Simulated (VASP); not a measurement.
# CrCuO2 (R-3m) in VASP: a series of runs

Runs on CrCuO2. Level: PBE+U. Tasks: single point.

Everything below comes from runs of VASP 6.6.1. Logs are shortened: lines on timing, memory, paths and dates and some standing lists are left out, and cuts for length are marked.

### Step 1. The cell of the first run

The structure is trigonal, space group R-3m (No. 166). Conventional cell: a = 2.944 Å, b = 2.944 Å, c = 16.933 Å, α = 90.00°, β = 90.00°, γ = 120.00°. Cu (site symmetry -3m) has 2 O at 1.83 Å within 2.4 Å. Within 2.4 Å of O (site symmetry 3m) lie 1 Cu at 1.83 Å and 3 Cr at 1.97 Å. Cr (site symmetry -3m) has 6 O at 1.97 Å within 2.6 Å.

### Step 2. Single point, PBE+U, collinear spin, ferrimagnetic start

File POSCAR:

```
CrCuO2
1.0
    1.4722007700      0.8499788400      5.6444100500
   -1.4722007700      0.8499788400      5.6444100500
    0.0000000000     -1.6999477700      5.6444100500
Cu O Cr
1 2 1
Direct
    0.0000000000      0.0000000000      0.0000000000
    0.1079200000      0.1079200000      0.1079200000
    0.8920800000      0.8920800000      0.8920800000
    0.5000000000      0.5000000000      0.5000000000
```

File INCAR.step1:

```
ALGO = Normal ; EDIFF = 1E-6
ENCUT = 520 ; GGA = PE
GGA_COMPAT = False ; ISIF = 2
ISMEAR = -1 ; ISPIN = 2
LASPH = True ; LCHARG = True
LDAU = True ; LDAUJ = 0 0 0
LDAUL = 2 -1 2 ; LDAUPRINT = 1
LDAUTYPE = 2 ; LDAUU = 2.56 0 4.17
LMAXMIX = 4 ; LORBIT = 11
LREAL = False ; LWAVE = False
MAGMOM = 1 0 0 -3 ; NBANDS = 30
NEDOS = 2001 ; NELM = 200
PREC = Accurate ; SIGMA = 0.1
```

File KPOINTS.step1:

```
k-points
0
Gamma
  7 7 7
```

File INCAR.step2:

```
ALGO = Normal ; EDIFF = 1E-6
ENCUT = 520 ; GGA = PE
GGA_COMPAT = False ; ICHARG = 11
ISIF = 2 ; ISMEAR = -5
ISPIN = 2 ; LASPH = True
LCHARG = False ; LDAU = True
LDAUJ = 0 0 0 ; LDAUL = 2 -1 2
LDAUPRINT = 1 ; LDAUTYPE = 2
LDAUU = 2.56 0 4.17 ; LMAXMIX = 4
LORBIT = 11 ; LREAL = False
LWAVE = False ; MAGMOM = 1 0 0 -3
NEDOS = 1001 ; NELM = 200
PREC = Accurate ; SIGMA = 0.1
```

File KPOINTS.step2:

```
k-points
0
Gamma
  11 11 11
```

Potentials or basis: VASP PAW PBE potentials, release 64 (Cu, O, Cr_pv).

On the command line:

```sh
$ cat potpaw_PBE.64/Cu/POTCAR potpaw_PBE.64/O/POTCAR potpaw_PBE.64/Cr_pv/POTCAR > POTCAR
$ cp INCAR.step1 INCAR
$ cp KPOINTS.step1 KPOINTS
$ mpirun -np 1 vasp_std > vasp.out
$ cp INCAR.step2 INCAR
$ cp KPOINTS.step2 KPOINTS
$ mpirun -np 1 vasp_std > vasp.out
```

OUTCAR:

```text
EDIFF = 1E-6
   ENCUT = 520
   GGA = PE
   ICHARG = 11
   ISIF = 2
   ISMEAR = -5
   ISPIN = 2
   LASPH = True
   LORBIT = 11
   LREAL = False
   NELM = 200
   PREC = Accurate

 ion  position               nearest neighbor table
   1  0.000  0.000  0.000-   2 1.83   3 1.83
   2  0.108  0.108  0.108-   1 1.83   4 1.97   4 1.97   4 1.97
   3  0.892  0.892  0.892-   1 1.83   4 1.97   4 1.97   4 1.97
   4  0.500  0.500  0.500-   2 1.97   2 1.97   3 1.97   3 1.97   2 1.97   3 1.97

  LATTYP: Found a trigonal (rhomboedric) cell.
 ALAT       =     5.8948455407
 COS(alpha) =     0.8752560933

  Lattice vectors:

 A1 = (   1.4722007700,   0.8499788400,   5.6444100500)
 A2 = (  -1.4722007700,   0.8499788400,   5.6444100500)
 A3 = (   0.0000000000,  -1.6999477700,   5.6444100500)

Analysis of symmetry for initial positions (statically):
=====================================================================
 Subroutine PRICEL returns:
 Original cell was already a primitive cell.

 Routine SETGRP: Setting up the symmetry group for a
 trigonal (rhombohedral) supercell.

 Subroutine GETGRP returns: Found 12 space group operations
 (whereof 12 operations were pure point group operations)
 out of a pool of 12 trial point group operations.

The static configuration has the point symmetry D_3d.

Analysis of symmetry for dynamics (positions and initial velocities):
=====================================================================
 Subroutine PRICEL returns:
 Original cell was already a primitive cell.

 Routine SETGRP: Setting up the symmetry group for a
 trigonal (rhombohedral) supercell.

 Subroutine GETGRP returns: Found 12 space group operations
 (whereof 12 operations were pure point group operations)
 out of a pool of 12 trial point group operations.

The dynamic configuration has the point symmetry D_3d.

Analysis of structural, dynamic, and magnetic symmetry:
=====================================================================
 Subroutine PRICEL returns:
 Original cell was already a primitive cell.

 Routine SETGRP: Setting up the symmetry group for a
 trigonal (rhombohedral) supercell.

 Subroutine GETGRP returns: Found 12 space group operations
 (whereof 12 operations were pure point group operations)
 out of a pool of 12 trial point group operations.

The overall configuration has the point symmetry D_3d.

 Subroutine INISYM returns: Found 12 space group operations
 (whereof 12 operations are pure point group operations),
 and found     1 'primitive' translations

----------------------------------------------------------------------------------------

                                     Primitive cell

  volume of cell :      42.3783

  direct lattice vectors                    reciprocal lattice vectors
     1.472200770  0.849978840  5.644410050     0.339627590  0.196084075  0.059055363
    -1.472200770  0.849978840  5.644410050    -0.339627590  0.196084075  0.059055363
     0.000000000 -1.699947770  5.644410050     0.000000000 -0.392168149  0.059055707

[... 141 lines left out ...]
 -0.0000 -0.0001  0.0000  0.0000  0.9453

spin component  2

  0.9452 -0.0000  0.0000 -0.0010 -0.0000
 -0.0000  0.9612  0.0000  0.0000 -0.0010
  0.0000  0.0000  0.8498 -0.0000  0.0000
 -0.0010  0.0000 -0.0000  0.9612 -0.0000
 -0.0000 -0.0010  0.0000 -0.0000  0.9452

 occupancies and eigenvectors

  o =  0.8474  v = -0.0000 -0.0000  1.0000  0.0000 -0.0000  0.0000  0.0000  0.0000  0.0000  0.0000      0.0000  0.0000  0.0000  0.0000  0.0000  0.0000  0.0000  0.0000  0.0000  0.0000
  o =  0.8498  v =  0.0000  0.0000  0.0000  0.0000  0.0000  0.0000  0.0000 -1.0000 -0.0000  0.0000      0.0000  0.0000  0.0000  0.0000  0.0000  0.0000  0.0000  0.0000  0.0000  0.0000
  o =  0.9451  v =  0.0000  0.0000  0.0000  0.0000  0.0000  0.0000  0.0604  0.0000 -0.0000  0.9982      0.0000  0.0000  0.0000  0.0000  0.0000  0.0000  0.0000  0.0000  0.0000  0.0000
  o =  0.9451  v =  0.0000  0.0000  0.0000  0.0000  0.0000 -0.9982  0.0000  0.0000 -0.0603 -0.0000      0.0000  0.0000  0.0000  0.0000  0.0000  0.0000  0.0000  0.0000  0.0000  0.0000
  o =  0.9453  v =  0.0000  0.0032  0.0000  0.0000  1.0000  0.0000  0.0000  0.0000  0.0000  0.0000      0.0000  0.0000  0.0000  0.0000  0.0000  0.0000  0.0000  0.0000  0.0000  0.0000
  o =  0.9453  v =  1.0000 -0.0000 -0.0000  0.0031 -0.0000  0.0000  0.0000  0.0000  0.0000  0.0000      0.0000  0.0000  0.0000  0.0000  0.0000  0.0000  0.0000  0.0000  0.0000  0.0000
  o =  0.9612  v =  0.0000  0.0000  0.0000  0.0000  0.0000  0.0603  0.0000  0.0000 -0.9982 -0.0000      0.0000  0.0000  0.0000  0.0000  0.0000  0.0000  0.0000  0.0000  0.0000  0.0000
  o =  0.9612  v =  0.0000  0.0000  0.0000  0.0000  0.0000  0.0000  0.9982  0.0000  0.0000 -0.0604      0.0000  0.0000  0.0000  0.0000  0.0000  0.0000  0.0000  0.0000  0.0000  0.0000
  o =  0.9644  v = -0.0031 -0.0000 -0.0000  1.0000  0.0000  0.0000  0.0000  0.0000  0.0000  0.0000      0.0000  0.0000  0.0000  0.0000  0.0000  0.0000  0.0000  0.0000  0.0000  0.0000
  o =  0.9644  v =  0.0000 -1.0000 -0.0000 -0.0000  0.0032  0.0000  0.0000  0.0000  0.0000  0.0000      0.0000  0.0000  0.0000  0.0000  0.0000  0.0000  0.0000  0.0000  0.0000  0.0000

atom =   4  type =  3  l = 2

 onsite density matrix

spin component  1

  0.1241  0.0000  0.0000 -0.0855  0.0000
  0.0000  0.1540 -0.0000 -0.0000 -0.0855
  0.0000 -0.0000  0.0416 -0.0000  0.0000
 -0.0855 -0.0000 -0.0000  0.1540  0.0000
  0.0000 -0.0855  0.0000  0.0000  0.1241

spin component  2

  0.7227  0.0000 -0.0000  0.3072  0.0000
  0.0000  0.5509  0.0000 -0.0000  0.3072
 -0.0000  0.0000  0.9532 -0.0000 -0.0000
  0.3072 -0.0000 -0.0000  0.5509  0.0000
  0.0000  0.3072 -0.0000  0.0000  0.7227

 occupancies and eigenvectors

  o =  0.0416  v = -0.0000 -0.0000  1.0000 -0.0000 -0.0000  0.0000  0.0000  0.0000  0.0000  0.0000      0.0000  0.0000  0.0000  0.0000  0.0000  0.0000  0.0000  0.0000  0.0000  0.0000
  o =  0.0523  v =  0.0000  0.6432  0.0000  0.0000  0.7657  0.0000  0.0000  0.0000  0.0000  0.0000      0.0000  0.0000  0.0000  0.0000  0.0000  0.0000  0.0000  0.0000  0.0000  0.0000
  o =  0.0523  v =  0.7657 -0.0000  0.0000  0.6432 -0.0000  0.0000  0.0000  0.0000  0.0000  0.0000      0.0000  0.0000  0.0000  0.0000  0.0000  0.0000  0.0000  0.0000  0.0000  0.0000
  o =  0.2259  v =  0.6432  0.0000  0.0000 -0.7657  0.0000  0.0000  0.0000  0.0000  0.0000  0.0000      0.0000  0.0000  0.0000  0.0000  0.0000  0.0000  0.0000  0.0000  0.0000  0.0000
  o =  0.2259  v =  0.0000  0.7657 -0.0000  0.0000 -0.6432  0.0000  0.0000  0.0000  0.0000  0.0000      0.0000  0.0000  0.0000  0.0000  0.0000  0.0000  0.0000  0.0000  0.0000  0.0000
  o =  0.3178  v =  0.0000  0.0000  0.0000  0.0000  0.0000 -0.6044  0.0000 -0.0000  0.7967  0.0000      0.0000  0.0000  0.0000  0.0000  0.0000  0.0000  0.0000  0.0000  0.0000  0.0000
  o =  0.3178  v =  0.0000  0.0000  0.0000  0.0000  0.0000  0.0000 -0.7967  0.0000 -0.0000  0.6044      0.0000  0.0000  0.0000  0.0000  0.0000  0.0000  0.0000  0.0000  0.0000  0.0000
  o =  0.9532  v =  0.0000  0.0000  0.0000  0.0000  0.0000  0.0000  0.0001 -1.0000 -0.0000  0.0001      0.0000  0.0000  0.0000  0.0000  0.0000  0.0000  0.0000  0.0000  0.0000  0.0000
  o =  0.9558  v =  0.0000  0.0000  0.0000  0.0000  0.0000  0.0000  0.6044  0.0001  0.0000  0.7967      0.0000  0.0000  0.0000  0.0000  0.0000  0.0000  0.0000  0.0000  0.0000  0.0000
  o =  0.9558  v =  0.0000  0.0000  0.0000  0.0000  0.0000 -0.7967  0.0000  0.0000 -0.6044 -0.0000      0.0000  0.0000  0.0000  0.0000  0.0000  0.0000  0.0000  0.0000  0.0000  0.0000

 number of electron      35.0000007 magnetization      -3.0000038

 Free energy of the ion-electron system (eV)
  ---------------------------------------------------
  ext. energy  EPLUGINS =         0.00000000
  ---------------------------------------------------
  free energy    TOTEN  =       -25.64112353 eV

  energy without entropy =      -25.64112353  energy(sigma->0) =      -25.64112353

 E-fermi :   5.8386     XC(G=0): -11.7232

 val. band max:        5.8054692572   @ k =  -0.3636   0.3636   0.0000
 cond. band min:       7.8632854422   @ k =   0.4545   0.4545   0.1818
 fundamental gap:      2.0578161850
 Fermi energy:         5.8385970264

 spin component 1

 k-point     1 :       0.0000    0.0000    0.0000
  band No.  band energies     occupation
      1     -35.3612      1.00000
      2     -35.3612      1.00000
      3     -35.3386      1.00000
      4     -13.9868      1.00000
      5     -12.4043      1.00000
      6      -1.5824      1.00000
[... 1193 lines left out ...]
     21       9.0168      0.00000
     22      10.0854      0.00000

 [... further k-points ...]

------------------------ aborting loop because EDIFF is reached ----------------------------------------

  FORCE on cell =-STRESS in cart. coord.  units (eV):
  Direction    XX          YY          ZZ          XY          YZ          ZX
  --------------------------------------------------------------------------------------
  -------------------------------------------------------------------------------------
  Total        4.3184785      4.3184787      3.9933173      0.0000000      0.0000023      0.0000000
  in kB      163.2668698    163.2668797    150.9736406      0.0000000      0.0000884      0.0000000
  external PRESSURE =     159.1691300 kB  Pullay stress =       0.0000000 kB

 VOLUME and BASIS-vectors are now :
 -----------------------------------------------------------------------------
  energy-cutoff  :      520.00
  volume of cell :       42.38
      direct lattice vectors                 reciprocal lattice vectors
     1.472200770  0.849978840  5.644410050     0.339627590  0.196084075  0.059055363
    -1.472200770  0.849978840  5.644410050    -0.339627590  0.196084075  0.059055363
     0.000000000 -1.699947770  5.644410050     0.000000000 -0.392168149  0.059055707

 POSITION                                       TOTAL-FORCE (eV/Angst)
 -----------------------------------------------------------------------------------
      0.00000      0.00000      0.00000         0.000000      0.000000     -0.000000
      0.00000      0.00000      1.82743        -0.000000     -0.000000     -0.590365
      0.00000      0.00001     15.10580        -0.000000      0.000000      0.590365
      0.00000      0.00000      8.46662        -0.000000      0.000000     -0.000000
 -----------------------------------------------------------------------------------
    total drift:                                0.000000      0.000000     -0.000000

  FREE ENERGIE OF THE ION-ELECTRON SYSTEM (eV)
  ---------------------------------------------------
  free  energy   TOTEN  =       -25.6411235328 eV

  energy  without entropy=      -25.6411235328  energy(sigma->0) =      -25.64112353

 total charge

# of ion       s       p       d       tot
------------------------------------------
    1        0.431   0.328   9.307  10.066
    2        1.553   3.543   0.000   5.096
    3        1.553   3.543   0.000   5.096
    4        0.317   6.382   4.065  10.763
--------------------------------------------------
tot          3.855  13.795  13.372  31.022

 magnetization (x)

# of ion       s       p       d       tot
------------------------------------------
    1       -0.013  -0.006   0.004  -0.015
    2        0.003   0.025   0.000   0.028
    3        0.003   0.025   0.000   0.028
    4       -0.030  -0.030  -2.896  -2.955
--------------------------------------------------
tot         -0.037   0.013  -2.892  -2.915
```

It took 21 min on 1 thread of Oxide Virtual Turin-like, shared host; peak memory 0.52 GiB.

What came out:

```
Net moment                                            : -3.00 μB per cell
Site moments                                          : Cu -0.01; O +0.03; Cr -2.96 μB
Valence electrons inside the program's atomic spheres : Cu 10.07; O 5.10; Cr 10.76
```

Eigenvalues of the final occupation matrices:
| site | spin | trace | eigenvalues |
| --- | --- | --- | --- |
| site 1 d | 1 | 4.67 | 0.85 0.95 0.95 0.96 0.96 |
| site 1 d | 2 | 4.66 | 0.85 0.95 0.95 0.96 0.96 |
| site 4 d | 1 | 0.60 | 0.04 0.05 0.05 0.23 0.23 |
| site 4 d | 2 | 3.50 | 0.32 0.32 0.95 0.96 0.96 |

### Step 3. Single point, PBE+U

POSCAR is that of step 2.

File INCAR.step1:

```
SYSTEM = CrCuO2
ALGO     = Normal         ! electronic algorithm
EDIFF    = 1E-6           ! SCF threshold, eV
ENCUT    = 520            ! plane-wave cutoff, eV
GGA      = PE             ! functional
GGA_COMPAT= .FALSE.      
ISIF     = 2              ! what is computed and relaxed
ISMEAR   = -1             ! smearing method
ISYM     = 0            
LASPH    = .TRUE.         ! aspherical terms in the spheres
LCHARG   = .TRUE.         ! write CHGCAR
LDAU     = .TRUE.         ! DFT+U
LDAUJ    = 0 0 0        
LDAUL    = 2 -1 2         ! shell
LDAUPRINT= 1            
LDAUTYPE = 2            
LDAUU    = 2.56 0 4.17    ! U, eV
LMAXMIX  = 4              ! l up to which the mixer works
LORBIT   = 11             ! projections on sites
LREAL    = .FALSE.        ! projectors in reciprocal space
LWAVE    = .FALSE.        ! write WAVECAR
NBANDS   = 26             ! bands
NEDOS    = 2001           ! points of the DOS
NELM     = 200            ! most SCF steps
PREC     = Accurate       ! precision mode
SIGMA    = 0.1            ! smearing width, eV
```

File KPOINTS.step1:

```
k-points
0
G
  7 7 7
  0 0 0
```

File INCAR.step2:

```
SYSTEM = CrCuO2
ALGO     = Normal         ! electronic algorithm
EDIFF    = 1E-6           ! SCF threshold, eV
ENCUT    = 520            ! plane-wave cutoff, eV
GGA      = PE             ! functional
GGA_COMPAT= .FALSE.      
ICHARG   = 11             ! starting density
ISIF     = 2              ! what is computed and relaxed
ISMEAR   = -5             ! smearing method
ISYM     = 0            
LASPH    = .TRUE.         ! aspherical terms in the spheres
LCHARG   = .FALSE.        ! write CHGCAR
LDAU     = .TRUE.         ! DFT+U
LDAUJ    = 0 0 0        
LDAUL    = 2 -1 2         ! shell
LDAUPRINT= 1            
LDAUTYPE = 2            
LDAUU    = 2.56 0 4.17    ! U, eV
LMAXMIX  = 4              ! l up to which the mixer works
LORBIT   = 11             ! projections on sites
LREAL    = .FALSE.        ! projectors in reciprocal space
LWAVE    = .FALSE.        ! write WAVECAR
NBANDS   = 26             ! bands
NEDOS    = 2001           ! points of the DOS
NELM     = 200            ! most SCF steps
PREC     = Accurate       ! precision mode
SIGMA    = 0.1            ! smearing width, eV
```

File KPOINTS.step2:

```
k-points
0
G
  11 11 11
  0 0 0
```

Potentials or basis: VASP PAW PBE potentials, release 64 (Cu, O, Cr_pv).

On the command line:

```sh
$ cat potpaw_PBE.64/Cu/POTCAR potpaw_PBE.64/O/POTCAR potpaw_PBE.64/Cr_pv/POTCAR > POTCAR
$ cp INCAR.step1 INCAR
$ cp KPOINTS.step1 KPOINTS
$ mpirun -np 1 vasp_std > vasp.out
$ cp INCAR.step2 INCAR
$ cp KPOINTS.step2 KPOINTS
$ mpirun -np 1 vasp_std > vasp.out
```

Run time: 49 min. Hardware: 1 thread of Oxide Virtual Turin-like, shared host; peak memory 0.86 GiB.

Results (log left out):

```yaml
Valence_electrons_inside_the_program's_atomic_spheres: Cu 10.06; O 5.07; Cr 10.78
```

Levels at points of the mesh, in eV from the Fermi level:
```tsv
k point	band 14	band 15	band 16	band 17	band 18	band 19	band 20	band 21
(0.00, 0.00, 0.00)	-3.14	-2.76	-2.76	-0.68	-0.68	-0.37	2.04	3.41
```

Eigenvalues of the final occupation matrices:
```
    site  spin  trace               eigenvalues
site 1 d     1   4.66  0.85 0.95 0.95 0.96 0.96
site 1 d     2   4.66  0.85 0.95 0.95 0.96 0.96
site 4 d     1   2.06  0.27 0.27 0.49 0.50 0.54
site 4 d     2   2.06  0.27 0.27 0.49 0.50 0.54
```

Caveat: an odd number of electrons without spin polarisation forces a metal; a magnetic or distorted state may lie lower; the run has no spin polarisation; U without spin polarisation on a metal has little footing. Spin polarisation is off, so any magnetic state and its effect on volume and gap are missing.
